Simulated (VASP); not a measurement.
# Hf (P6_3/mmc) in VASP: single point with LDA

Aim: the single point of Hf with LDA.

Program: VASP 6.6.1. These are calculated values, not measurements. Logs are shortened: lines on timing, memory, paths and dates and some standing lists are left out, and cuts for length are marked.

### 1 The cell of the first run

The structure is hexagonal, space group P6_3/mmc (No. 194). The conventional cell has a = 3.197 Å, b = 3.197 Å, c = 5.058 Å, α = 90.00°, β = 90.00°, γ = 120.00°. Within 4.1 Å of Hf (site symmetry -6m2) lie 12 Hf at 3.13 to 3.20 Å.

### 2 Single point, LDA

Contents of INCAR:

```
PREC = Accurate
ENCUT = 500
EDIFF = 1E-6
ISMEAR = -1
SIGMA = 0.0272
LREAL = F
LASPH = T
NELM = 120
ALGO = Normal
ISIF = 2
LWAVE = F
LCHARG = F
GGA = CA
NBANDS = 17
GGA_COMPAT = F
```

Contents of KPOINTS:

```
regular mesh
0
Gamma
  10 10 6
```

Contents of POSCAR:

```
Hf
1.0
    3.1967000000      0.0000000000      0.0000000000
   -1.5983500000      2.7684234083      0.0000000000
    0.0000000000      0.0000000000      5.0578000000
Hf
2
Direct
    0.3333333333      0.6666666667      0.2500000000
    0.6666666667      0.3333333333      0.7500000000
```

Potentials or basis: VASP PAW LDA potentials, release 64 (Hf_pv).

On the command line:

```console
$ cat potpaw_LDA.64/Hf_pv/POTCAR > POTCAR
$ mpirun -np 1 vasp_std > vasp.out
```

OUTCAR:

```text
PREC = Accurate
   ENCUT = 500
   EDIFF = 1E-6
   ISMEAR = -1
   LREAL = F
   LASPH = T
   NELM = 120
   ISIF = 2
   GGA = CA

 ion  position               nearest neighbor table
   1  0.333  0.667  0.250-   2 3.13   2 3.13   2 3.13   2 3.13   2 3.13   2 3.13
   2  0.667  0.333  0.750-   1 3.13   1 3.13   1 3.13   1 3.13   1 3.13   1 3.13

  LATTYP: Found a hexagonal cell.
 ALAT       =     3.1967000000
 C/A-ratio  =     1.5821941377

  Lattice vectors:

 A1 = (   3.1967000000,   0.0000000000,   0.0000000000)
 A2 = (  -1.5983500000,   2.7684234083,   0.0000000000)
 A3 = (   0.0000000000,   0.0000000000,   5.0578000000)

Analysis of symmetry for initial positions (statically):
=====================================================================
 Subroutine PRICEL returns:
 Original cell was already a primitive cell.

 Routine SETGRP: Setting up the symmetry group for a
 hexagonal supercell.

 Subroutine GETGRP returns: Found 24 space group operations
 (whereof 12 operations were pure point group operations)
 out of a pool of 24 trial point group operations.

The static configuration has the point symmetry D_3d.
 The point group associated with its full space group is D_6h.

Analysis of symmetry for dynamics (positions and initial velocities):
=====================================================================
 Subroutine PRICEL returns:
 Original cell was already a primitive cell.

 Routine SETGRP: Setting up the symmetry group for a
 hexagonal supercell.

 Subroutine GETGRP returns: Found 24 space group operations
 (whereof 12 operations were pure point group operations)
 out of a pool of 24 trial point group operations.

The dynamic configuration has the point symmetry D_3d.
 The point group associated with its full space group is D_6h.

 Subroutine INISYM returns: Found 24 space group operations
 (whereof 12 operations are pure point group operations),
 and found     1 'primitive' translations

----------------------------------------------------------------------------------------

                                     Primitive cell

  volume of cell :      44.7606

  direct lattice vectors                    reciprocal lattice vectors
     3.196700000  0.000000000  0.000000000     0.312822598  0.180608211  0.000000000
    -1.598350000  2.768423408  0.000000000     0.000000000  0.361216423  0.000000000
     0.000000000  0.000000000  5.057800000     0.000000000  0.000000000  0.197714421

  length of vectors
     3.196700000  3.196700000  5.057800000     0.361216423  0.361216423  0.197714421

  position of ions in fractional coordinates (direct lattice)
     0.333333333  0.666666667  0.250000000
     0.666666667  0.333333333  0.750000000

  ion indices of the primitive-cell ions
   primitive index   ion index
                 1           1
                 2           2

----------------------------------------------------------------------------------------

 KPOINTS: regular mesh

Automatic generation of k-mesh.
 Grid dimensions read from file:
 generate k-points for:   10   10    6

 Generating k-lattice:

  Cartesian coordinates                     Fractional coordinates (reciprocal lattice)
     0.031282260  0.018060821  0.000000000     0.100000000 -0.000000000  0.000000000
     0.000000000  0.036121642  0.000000000     0.000000000  0.100000000  0.000000000
     0.000000000  0.000000000  0.032952404     0.000000000  0.000000000  0.166666667

  Length of vectors
     0.036121642  0.036121642  0.032952404

  Shift w.r.t. Gamma in fractional coordinates (k-lattice)
     0.000000000  0.000000000  0.000000000

 Subroutine IBZKPT returns following result:
 ===========================================

 Found     56 irreducible k-points:

 Following reciprocal coordinates:
            Coordinates               Weight
  0.000000  0.000000  0.000000      1.000000
  0.100000  0.000000  0.000000      6.000000
  0.200000  0.000000  0.000000      6.000000
  0.300000  0.000000  0.000000      6.000000
  0.400000  0.000000  0.000000      6.000000
  0.500000  0.000000  0.000000      3.000000
[... 16 lines left out ...]
  0.300000  0.100000  0.166667     24.000000
  0.400000  0.100000  0.166667     24.000000
 [... further k-points ...]
   k-points           NKPTS =     56   k-points in BZ     NKDIM =     56   number of bands    NBANDS=     17
   number of dos      NEDOS =    301   number of ions     NIONS =      2
   total plane-waves  NPLWV =  23040
   dimension x,y,z NGX =    24 NGY =   24 NGZ =   40
   dimension x,y,z NGXF=    48 NGYF=   48 NGZF=   80
   ions per type =               2
   NGX,Y,Z   is equivalent  to a cutoff of  12.48, 12.48, 13.15 a.u.
   NGXF,Y,Z  is equivalent  to a cutoff of  24.96, 24.96, 26.30 a.u.
 SYSTEM =  unknown system
   PREC   = accura    normal or accurate (medium, high low for compatibility)
   ISTART =      0    job   : 0-new  1-cont  2-samecut
   ICHARG =      2    charge: 1-file 2-atom 10-const
   ISPIN  =      1    spin polarized calculation?
   LNONCOLLINEAR =      F non collinear calculations
   LSORBIT =      F    spin-orbit coupling
   LASPH  =      T    aspherical Exc in radial PAW
   ENCUT  =  500.0 eV  36.75 Ry    6.06 a.u.   5.83  5.83  9.22*2*pi/ulx,y,z
   NELM   =    120;   NELMIN=  2; NELMDL= -5     # of ELM steps
   EDIFF  = 0.1E-05   stopping-criterion for ELM
   LREAL  =      F    real-space projection
   EDIFFG = 0.1E-04   stopping-criterion for IOM
   NSW    =      0    number of steps for IOM
   IBRION =     -1    ionic relax: 0-MD 1-quasi-New 2-CG
   NFREE  =      0    steps in history (QN), initial steepest desc. (CG)
   ISIF   =      2    stress and relaxation
   ISYM   =      2    0-nonsym 1-usesym 2-fastsym
   POTIM  = 0.5000    time-step for ionic-motion
   TEBEG  =    0.0;   TEEND  =   0.0 temperature during run
   PSTRESS=    0.0 pullay stress
   NELECT =      20.0000    total number of electrons
   NUPDOWN=      -1.0000    fix difference up-down
   EMIN   =  10.00;   EMAX   =-10.00  energy-range for DOS
   EFERMI =   0.00;   METHOD = LEGACY
   ISMEAR =    -1;   SIGMA  =   0.03  broadening in eV -4-tet -1-fermi 0-gaus
   EFERMI_NEDOS =   21; number of points for ismear=-14 and -15
   IALGO  =     38    algorithm
   IMIX   =      4    mixing-type and parameters
     AMIX     =   0.40;   BMIX     =  1.00
     AMIX_MAG =   1.60;   BMIX_MAG =  1.00
  volume/ion in A,a.u.               =      22.38       151.03
  Fermi-wavevector in a.u.,A,eV,Ry     =   1.251563  2.365112 21.312311  1.566411
  Thomas-Fermi vector in A             =   2.385505
   LORBIT       =      0    0 simple, 1 ext, 2 COOP (PROOUT), +10 PAW based schemes
   GGA     = CA    functional components
   LHFCALC =     F    Hartree Fock is set to
   AEXX    =    0.0000 exact exchange contribution
   IVDW    =     0    specifies the selected vdW correction
   LEPSILON=     F    determine dielectric tensor
   LRPA    =     F    only Hartree local field effects (RPA)
 non-spin polarized calculation
  energy-cutoff  :      500.00
  volume of cell :       44.76
 maximum number of plane-waves:      1152
 NGX is ok and might be reduce to    24

 number of electron      20.0000004 magnetization

 Free energy of the ion-electron system (eV)
  ---------------------------------------------------
  ext. energy  EPLUGINS =         0.00000000
  ---------------------------------------------------
  free energy    TOTEN  =       -21.31098945 eV

  energy without entropy =      -21.30549659  energy(sigma->0) =      -21.30824302

 E-fermi :   4.7514     XC(G=0): -11.4694

 val. band max:        4.7351073314   @ k =   0.3000   0.2000   0.5000
 cond. band min:       4.7637324223   @ k =   0.1000   0.0000   0.1667
 fundamental gap:      0.0286250909
 Fermi energy:         4.7513625456

 k-point     1 :       0.0000    0.0000    0.0000
  band No.  band energies     occupation
      1     -26.1561      2.00000
      2     -25.3935      2.00000
      3     -25.3935      2.00000
      4     -25.2711      2.00000
      5     -25.2627      2.00000
      6     -25.2627      2.00000
[... 9 lines left out ...]
     16       7.3209      0.00000
     17      10.0247      0.00000

 k-point     2 :       0.1000    0.0000    0.0000
  band No.  band energies     occupation
      1     -26.1299      2.00000
      2     -25.4491      2.00000
      3     -25.4122      2.00000
      4     -25.3213      2.00000
      5     -25.2833      2.00000
      6     -25.2703      2.00000
[... 9 lines left out ...]
     16       7.0509      0.00000
     17      10.2404      0.00000

 k-point     3 :       0.2000    0.0000    0.0000
  band No.  band energies     occupation
      1     -26.0564      2.00000
      2     -25.5948      2.00000
      3     -25.4692      2.00000
      4     -25.4588      2.00000
      5     -25.3200      2.00000
      6     -25.2917      2.00000
[... 9 lines left out ...]
     16       7.7525      0.00000
     17      10.6346      0.00000

 k-point     4 :       0.3000    0.0000    0.0000
  band No.  band energies     occupation
      1     -25.9506      2.00000
      2     -25.7747      2.00000
      3     -25.6421      2.00000
      4     -25.5137      2.00000
      5     -25.3800      2.00000
      6     -25.3204      2.00000
[... 9 lines left out ...]
     16       8.9189      0.00000
     17      10.9380      0.00000
[... 343 lines left out ...]
      1     -25.9770      2.00000
      2     -25.6671      2.00000
      3     -25.6232      2.00000
      4     -25.4862      2.00000
      5     -25.3581      2.00000
      6     -25.3395      2.00000
[... 9 lines left out ...]
     16       8.6944      0.00000
     17      10.5633      0.00000

 k-point    23 :       0.3000    0.1000    0.1667
  band No.  band energies     occupation
      1     -25.9483      2.00000
      2     -25.7988      2.00000
      3     -25.7103      2.00000
      4     -25.5488      2.00000
      5     -25.4174      2.00000
      6     -25.3730      2.00000
[... 9 lines left out ...]
     16       9.7137      0.00000
     17      10.8353      0.00000

 k-point    24 :       0.4000    0.1000    0.1667
  band No.  band energies     occupation
      1     -25.9931      2.00000
      2     -25.8568      2.00000
      3     -25.7100      2.00000
      4     -25.5762      2.00000
      5     -25.4747      2.00000
      6     -25.3954      2.00000
[... 9 lines left out ...]
     16      10.5667      0.00000
     17      11.4886      0.00000

 [... further k-points ...]

------------------------ aborting loop because EDIFF is reached ----------------------------------------

  FORCE on cell =-STRESS in cart. coord.  units (eV):
  Direction    XX          YY          ZZ          XY          YZ          ZX
  --------------------------------------------------------------------------------------
  -------------------------------------------------------------------------------------
  Total       -2.0771404     -2.0771404     -2.2440426     -0.0000000      0.0000000      0.0000000
  in kB      -74.3498999    -74.3498999    -80.3240557     -0.0000000      0.0000000      0.0000000
  external PRESSURE =     -76.3412852 kB  Pullay stress =       0.0000000 kB

 VOLUME and BASIS-vectors are now :
 -----------------------------------------------------------------------------
  energy-cutoff  :      500.00
  volume of cell :       44.76
      direct lattice vectors                 reciprocal lattice vectors
     3.196700000  0.000000000  0.000000000     0.312822598  0.180608211  0.000000000
    -1.598350000  2.768423408  0.000000000     0.000000000  0.361216423  0.000000000
     0.000000000  0.000000000  5.057800000     0.000000000  0.000000000  0.197714421

 POSITION                                       TOTAL-FORCE (eV/Angst)
 -----------------------------------------------------------------------------------
     -0.00000      1.84562      1.26445        -0.000000      0.000000      0.000000
      1.59835      0.92281      3.79335         0.000000     -0.000000      0.000000
 -----------------------------------------------------------------------------------
    total drift:                               -0.000000      0.000000     -0.000000

  FREE ENERGIE OF THE ION-ELECTRON SYSTEM (eV)
  ---------------------------------------------------
  free  energy   TOTEN  =       -21.3109894496 eV

  energy  without entropy=      -21.3054965944  energy(sigma->0) =      -21.30824302
```

Run time: 14 s. Hardware: 1 thread of Intel Xeon 8481C, shared host; peak memory 0.16 GiB.

What came out:

```yaml
Free_energy: -21.3110 eV
Pressure: -7.6 GPa
Band_gap_on_the_k_mesh: zero (bands 10 and 11 overlap by 1.30 eV)
```

Stress tensor (GPa, compression positive):
```
-7.43  0.00  0.00
 0.00 -7.43  0.00
 0.00  0.00 -8.03
```

Caveat: the cell stands under tension; spin-orbit coupling is left out, which moves the levels of the heavy elements.

The gap in the log of VASP goes by the Fermi energy; the results here count the filled bands.